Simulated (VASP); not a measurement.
# Bi3F (Fm-3m) in VASP: notebook

Runs on Bi3F. Level: PBE. Tasks: single point.

All numbers are computed with VASP 6.6.1; they aren't measurements. Logs are shortened: lines on timing, memory, paths and dates and some standing lists are left out, and cuts for length are marked.

## (1) The cell of the first run

It takes space group Fm-3m (No. 225, cubic). The conventional cell has a = 7.512 Å, b = 7.512 Å, c = 7.512 Å, α = 90.00°, β = 90.00°, γ = 90.00°. Within 4.3 Å of Bi (site symmetry m-3m) lie 8 Bi at 3.25 Å and 6 F at 3.76 Å. Bi (site symmetry -43m) has 10 Bi at 3.25 to 3.76 Å and 4 F at 3.25 Å within 4.3 Å. Within 4.3 Å of F (site symmetry m-3m) lie 14 Bi at 3.25 to 3.76 Å.

## (2) Single point, PBE

Input file INCAR:

```
PREC     = Accurate       # precision mode
ENCUT    = 600            # plane-wave cutoff, eV
EDIFF    = 1E-6           # SCF threshold, eV
ISMEAR   = 0              # smearing method
SIGMA    = 0.1            # smearing width, eV
LREAL    = F              # projectors in reciprocal space
LASPH    = T              # aspherical terms in the spheres
NELM     = 120            # most SCF steps
ALGO     = Normal         # electronic algorithm
ISIF     = 2              # what is computed and relaxed
LWAVE    = F              # write WAVECAR
LCHARG   = F              # write CHGCAR
GGA      = PE             # functional
NBANDS   = 34             # bands
GGA_COMPAT= F
```

Input file KPOINTS:

```
regular mesh
0
Gamma
  4 4 4
```

Input file POSCAR:

```
Bi3F
1.0
    0.0000000000      3.7560782267      3.7560782267
    3.7560782267      0.0000000000      3.7560782267
    3.7560782267      3.7560782267      0.0000000000
Bi F
3 1
Direct
    0.5000000000      0.5000000000      0.5000000000
    0.2500000000      0.2500000000      0.2500000000
    0.7500000000      0.7500000000      0.7500000000
    0.0000000000      0.0000000000      0.0000000000
```

Potentials or basis: VASP PAW PBE potentials, release 64 (Bi_d, F).

Run with:

```
> cat potpaw_PBE.64/Bi_d/POTCAR potpaw_PBE.64/F/POTCAR > POTCAR
> mpirun -np 1 vasp_std > vasp.out
```

OUTCAR:

```text
PREC = Accurate
   ENCUT = 600
   EDIFF = 1E-6
   ISMEAR = 0
   LREAL = F
   LASPH = T
   NELM = 120
   ISIF = 2
   GGA = PE

 ion  position               nearest neighbor table
   1  0.500  0.500  0.500-   2 3.25   2 3.25   2 3.25   2 3.25   3 3.25   3 3.25   3 3.25   3 3.25

   2  0.250  0.250  0.250-   1 3.25   1 3.25   1 3.25   1 3.25   3 3.76   3 3.76   3 3.76   3 3.76
                             3 3.76   3 3.76
   3  0.750  0.750  0.750-   1 3.25   1 3.25   1 3.25   1 3.25   2 3.76   2 3.76   2 3.76   2 3.76
                             2 3.76   2 3.76
   4  0.000  0.000  0.000-

  LATTYP: Found a face centered cubic cell.
 ALAT       =     7.5121564534

  Lattice vectors:

 A1 = (   0.0000000000,   3.7560782267,   3.7560782267)
 A2 = (   3.7560782267,   0.0000000000,   3.7560782267)
 A3 = (   3.7560782267,   3.7560782267,   0.0000000000)

Analysis of symmetry for initial positions (statically):
=====================================================================
 Subroutine PRICEL returns:
 Original cell was already a primitive cell.

 Routine SETGRP: Setting up the symmetry group for a
 face centered cubic supercell.

 Subroutine GETGRP returns: Found 48 space group operations
 (whereof 48 operations were pure point group operations)
 out of a pool of 48 trial point group operations.

The static configuration has the point symmetry O_h .

Analysis of symmetry for dynamics (positions and initial velocities):
=====================================================================
 Subroutine PRICEL returns:
 Original cell was already a primitive cell.

 Routine SETGRP: Setting up the symmetry group for a
 face centered cubic supercell.

 Subroutine GETGRP returns: Found 48 space group operations
 (whereof 48 operations were pure point group operations)
 out of a pool of 48 trial point group operations.

The dynamic configuration has the point symmetry O_h .

 Subroutine INISYM returns: Found 48 space group operations
 (whereof 48 operations are pure point group operations),
 and found     1 'primitive' translations

----------------------------------------------------------------------------------------

                                     Primitive cell

  volume of cell :     105.9824

  direct lattice vectors                    reciprocal lattice vectors
     0.000000000  3.756078227  3.756078227    -0.133117568  0.133117568  0.133117568
     3.756078227  0.000000000  3.756078227     0.133117568 -0.133117568  0.133117568
     3.756078227  3.756078227  0.000000000     0.133117568  0.133117568 -0.133117568

  length of vectors
     5.311896770  5.311896770  5.311896770     0.230566392  0.230566392  0.230566392

  position of ions in fractional coordinates (direct lattice)
     0.500000000  0.500000000  0.500000000
     0.250000000  0.250000000  0.250000000
     0.750000000  0.750000000  0.750000000
     0.000000000  0.000000000  0.000000000

  ion indices of the primitive-cell ions
   primitive index   ion index
                 1           1
                 2           2
                 3           3
                 4           4

----------------------------------------------------------------------------------------

 KPOINTS: regular mesh

Automatic generation of k-mesh.
 Grid dimensions read from file:
 generate k-points for:    4    4    4

 Generating k-lattice:

  Cartesian coordinates                     Fractional coordinates (reciprocal lattice)
    -0.033279392  0.033279392  0.033279392     0.250000000  0.000000000  0.000000000
     0.033279392 -0.033279392  0.033279392     0.000000000  0.250000000  0.000000000
     0.033279392  0.033279392 -0.033279392     0.000000000  0.000000000  0.250000000

  Length of vectors
     0.057641598  0.057641598  0.057641598

  Shift w.r.t. Gamma in fractional coordinates (k-lattice)
     0.000000000  0.000000000  0.000000000

 Subroutine IBZKPT returns following result:
 ===========================================

 Found      8 irreducible k-points:

 Following reciprocal coordinates:
            Coordinates               Weight
  0.000000  0.000000  0.000000      1.000000
  0.250000  0.000000  0.000000      8.000000
  0.500000  0.000000  0.000000      4.000000
  0.250000  0.250000  0.000000      6.000000
  0.500000  0.250000  0.000000     24.000000
 -0.250000  0.250000  0.000000     12.000000
  0.500000  0.500000  0.000000      3.000000
 -0.250000  0.500000  0.250000      6.000000
   k-points           NKPTS =      8   k-points in BZ     NKDIM =      8   number of bands    NBANDS=     34
   number of dos      NEDOS =    301   number of ions     NIONS =      4
   total plane-waves  NPLWV =  74088
   dimension x,y,z NGX =    42 NGY =   42 NGZ =   42
   dimension x,y,z NGXF=    84 NGYF=   84 NGZF=   84
   ions per type =               3   1
   NGX,Y,Z   is equivalent  to a cutoff of  13.14, 13.14, 13.14 a.u.
   NGXF,Y,Z  is equivalent  to a cutoff of  26.29, 26.29, 26.29 a.u.
 SYSTEM =  unknown system
   PREC   = accura    normal or accurate (medium, high low for compatibility)
   ISTART =      0    job   : 0-new  1-cont  2-samecut
   ICHARG =      2    charge: 1-file 2-atom 10-const
   ISPIN  =      1    spin polarized calculation?
   LNONCOLLINEAR =      F non collinear calculations
   LSORBIT =      F    spin-orbit coupling
   LASPH  =      T    aspherical Exc in radial PAW
   ENCUT  =  600.0 eV  44.10 Ry    6.64 a.u.  10.61 10.61 10.61*2*pi/ulx,y,z
   NELM   =    120;   NELMIN=  2; NELMDL= -5     # of ELM steps
   EDIFF  = 0.1E-05   stopping-criterion for ELM
   LREAL  =      F    real-space projection
   EDIFFG = 0.1E-04   stopping-criterion for IOM
   NSW    =      0    number of steps for IOM
   IBRION =     -1    ionic relax: 0-MD 1-quasi-New 2-CG
   NFREE  =      0    steps in history (QN), initial steepest desc. (CG)
   ISIF   =      2    stress and relaxation
   ISYM   =      2    0-nonsym 1-usesym 2-fastsym
   POTIM  = 0.5000    time-step for ionic-motion
   TEBEG  =    0.0;   TEEND  =   0.0 temperature during run
   PSTRESS=    0.0 pullay stress
   NELECT =      52.0000    total number of electrons
   NUPDOWN=      -1.0000    fix difference up-down
   EMIN   =  10.00;   EMAX   =-10.00  energy-range for DOS
   EFERMI =   0.00;   METHOD = LEGACY
   ISMEAR =     0;   SIGMA  =   0.10  broadening in eV -4-tet -1-fermi 0-gaus
   EFERMI_NEDOS =   21; number of points for ismear=-14 and -15
   IALGO  =     38    algorithm
   IMIX   =      4    mixing-type and parameters
     AMIX     =   0.40;   BMIX     =  1.00
     AMIX_MAG =   1.60;   BMIX_MAG =  1.00
  volume/ion in A,a.u.               =      26.50       178.80
  Fermi-wavevector in a.u.,A,eV,Ry     =   1.291213  2.440039 22.684065  1.667232
  Thomas-Fermi vector in A             =   2.422997
   LORBIT       =      0    0 simple, 1 ext, 2 COOP (PROOUT), +10 PAW based schemes
   GGA     = PE    functional components
   LHFCALC =     F    Hartree Fock is set to
   AEXX    =    0.0000 exact exchange contribution
   IVDW    =     0    specifies the selected vdW correction
   LEPSILON=     F    determine dielectric tensor
   LRPA    =     F    only Hartree local field effects (RPA)
 non-spin polarized calculation
 Gauss-broadening in eV      SIGMA  =   0.10
  energy-cutoff  :      600.00
  volume of cell :      105.98
 maximum number of plane-waves:      3582
   NGX = 21   NGY = 21   NGZ = 21

 number of electron      52.0000005 magnetization

 Free energy of the ion-electron system (eV)
  ---------------------------------------------------
  ext. energy  EPLUGINS =         0.00000000
  ---------------------------------------------------
  free energy    TOTEN  =       -15.21883965 eV

  energy without entropy =      -15.19462689  energy(sigma->0) =      -15.20673327

 E-fermi :   6.6602     XC(G=0): -10.0471

 val. band max:        6.6559640781   @ k =   0.5000   0.2500   0.0000
 cond. band min:       6.7803813112   @ k =  -0.2500   0.2500   0.0000
 fundamental gap:      0.1244172332
 Fermi energy:         6.6602104972

 k-point     1 :       0.0000    0.0000    0.0000
  band No.  band energies     occupation
      1     -16.5386      2.00000
      2     -16.5386      2.00000
      3     -16.5113      2.00000
      4     -16.5113      2.00000
      5     -16.5113      2.00000
      6     -16.4793      2.00000
[... 26 lines left out ...]
     33      11.6798      0.00000
     34      14.8097      0.00000

 k-point     2 :       0.2500    0.0000    0.0000
  band No.  band energies     occupation
      1     -16.5306      2.00000
      2     -16.5306      2.00000
      3     -16.5257      2.00000
      4     -16.5149      2.00000
      5     -16.5149      2.00000
      6     -16.4670      2.00000
[... 26 lines left out ...]
     33      13.2648      0.00000
     34      15.7962      0.00000

 k-point     3 :       0.5000    0.0000    0.0000
  band No.  band energies     occupation
      1     -16.5449      2.00000
      2     -16.5449      2.00000
      3     -16.5123      2.00000
      4     -16.4698      2.00000
      5     -16.4698      2.00000
      6     -16.4594      2.00000
[... 26 lines left out ...]
     33      13.9776      0.00000
     34      14.8947      0.00000

 k-point     4 :       0.2500    0.2500    0.0000
  band No.  band energies     occupation
      1     -16.5428      2.00000
      2     -16.5428      2.00000
      3     -16.5230      2.00000
      4     -16.5042      2.00000
      5     -16.4915      2.00000
      6     -16.4815      2.00000
[... 26 lines left out ...]
     33      13.9523      0.00000
     34      15.9171      0.00000

 k-point     5 :       0.5000    0.2500    0.0000
  band No.  band energies     occupation
      1     -16.5501      2.00000
      2     -16.5410      2.00000
      3     -16.5113      2.00000
      4     -16.4942      2.00000
      5     -16.4897      2.00000
      6     -16.4651      2.00000
[... 26 lines left out ...]
     33      14.0666      0.00000
     34      15.2558      0.00000

 k-point     6 :      -0.2500    0.2500    0.0000
  band No.  band energies     occupation
      1     -16.5437      2.00000
      2     -16.5377      2.00000
      3     -16.5201      2.00000
      4     -16.5005      2.00000
      5     -16.4795      2.00000
      6     -16.4663      2.00000
[... 26 lines left out ...]
     33      14.0563      0.00000
     34      15.4426      0.00000

 k-point     7 :       0.5000    0.5000    0.0000
  band No.  band energies     occupation
      1     -16.5540      2.00000
      2     -16.5540      2.00000
      3     -16.5073      2.00000
      4     -16.5050      2.00000
      5     -16.4951      2.00000
      6     -16.4576      2.00000
[... 26 lines left out ...]
     33      13.4293      0.00000
     34      14.1147      0.00000

 k-point     8 :      -0.2500    0.5000    0.2500
  band No.  band energies     occupation
      1     -16.5484      2.00000
      2     -16.5286      2.00000
      3     -16.5286      2.00000
      4     -16.4869      2.00000
      5     -16.4802      2.00000
      6     -16.4784      2.00000
[... 26 lines left out ...]
     33      14.7779      0.00000
     34      15.0240      0.00000

------------------------ aborting loop because EDIFF is reached ----------------------------------------

  FORCE on cell =-STRESS in cart. coord.  units (eV):
  Direction    XX          YY          ZZ          XY          YZ          ZX
  --------------------------------------------------------------------------------------
  -------------------------------------------------------------------------------------
  Total       -0.1467846     -0.1467846     -0.1467846      0.0000000      0.0000000      0.0000000
  in kB       -2.2189993     -2.2189993     -2.2189993      0.0000000      0.0000000      0.0000000
  external PRESSURE =      -2.2189993 kB  Pullay stress =       0.0000000 kB

 VOLUME and BASIS-vectors are now :
 -----------------------------------------------------------------------------
  energy-cutoff  :      600.00
  volume of cell :      105.98
      direct lattice vectors                 reciprocal lattice vectors
     0.000000000  3.756078227  3.756078227    -0.133117568  0.133117568  0.133117568
     3.756078227  0.000000000  3.756078227     0.133117568 -0.133117568  0.133117568
     3.756078227  3.756078227  0.000000000     0.133117568  0.133117568 -0.133117568

 POSITION                                       TOTAL-FORCE (eV/Angst)
 -----------------------------------------------------------------------------------
      3.75608      3.75608      3.75608         0.000000      0.000000      0.000000
      1.87804      1.87804      1.87804         0.000000     -0.000000     -0.000000
      5.63412      5.63412      5.63412        -0.000000     -0.000000      0.000000
      0.00000      0.00000      0.00000         0.000000      0.000000      0.000000
 -----------------------------------------------------------------------------------
    total drift:                               -0.000000     -0.000000      0.000000

  FREE ENERGIE OF THE ION-ELECTRON SYSTEM (eV)
  ---------------------------------------------------
  free  energy   TOTEN  =       -15.2188396496 eV

  energy  without entropy=      -15.1946268867  energy(sigma->0) =      -15.20673327
```

It took 23 s on 1 thread of Intel Xeon 6975P-C (Granite Rapids), shared host; peak memory 0.25 GiB.

Results:

* Free energy: -15.2188 eV
* Pressure: -0.2 GPa
* Band gap on the k mesh: zero (bands 26 and 27 overlap by 2.73 eV)

Caveat: the k points lie up to 0.36 Å⁻¹ apart, too coarse for converged energies and pressures of a metal; spin-orbit coupling is left out, which moves the levels of the heavy elements.

## (3) Single point, PBE

This run uses another cell than the first one, of 29.39 Å³/atom.

Input file INCAR:

```
ALGO     = Normal         # electronic algorithm
EDIFF    = 1E-6           # SCF threshold, eV
ENCUT    = 600            # plane-wave cutoff, eV
GGA      = PE             # functional
GGA_COMPAT= F            
ISIF     = 2              # what is computed and relaxed
ISMEAR   = 0              # smearing method
LASPH    = T              # aspherical terms in the spheres
LCHARG   = T              # write CHGCAR
LELF     = T              # ELF
LREAL    = F              # projectors in reciprocal space
LVHAR    = T            
LWAVE    = F              # write WAVECAR
NBANDS   = 34             # bands
NELM     = 120            # most SCF steps
PREC     = Accurate       # precision mode
SIGMA    = 0.1            # smearing width, eV
```

Input file KPOINTS:

```
k-points
0
Gamma
  4 4 4
```

Input file POSCAR:

```
Bi3F
1.0
    0.0000000000      3.8880775605      3.8880775605
    3.8880775605      0.0000000000      3.8880775605
    3.8880775605      3.8880775605      0.0000000000
Bi F
3 1
Direct
    0.5000000000      0.5000000000      0.5000000000
    0.2500000000      0.2500000000      0.2500000000
    0.7500000000      0.7500000000      0.7500000000
    0.0000000000      0.0000000000      0.0000000000
```

Potentials or basis: VASP PAW PBE potentials, release 64 (Bi_d, F).

Run with:

```
> cat potpaw_PBE.64/Bi_d/POTCAR potpaw_PBE.64/F/POTCAR > POTCAR
> mpirun -np 1 vasp_std > vasp.out
```

Wall time 30 s (1 thread of Intel Xeon 6975P-C (Granite Rapids), shared host); peak memory 0.31 GiB.

It converged, with:

```
Free energy            : -15.0303 eV
Pressure               : -4.7 GPa
Band gap on the k mesh : zero (bands 26 and 27 overlap by 2.25 eV)
```

Levels at points of the mesh, in eV from the Fermi level:
```csv
k point,band 22,band 23,band 24,band 25,band 26,band 27,band 28,band 29,band 30,band 31
"(0.00, 0.00, 0.00)",-2.55,-1.62,-1.62,-1.62,-1.61,-1.61,-1.61,2.91,2.91,2.91
"(0.50, 0.00, 0.00)",-2.69,-2.69,-2.36,-1.93,-0.15,-0.15,0.99,2.84,2.84,3.37
"(0.50, 0.50, 0.00)",-2.25,-1.78,-1.78,-1.46,0.64,1.65,1.65,2.38,3.35,3.35
```

Caveat: the cell stands under tension; spin-orbit coupling is left out, which moves the levels of the heavy elements.
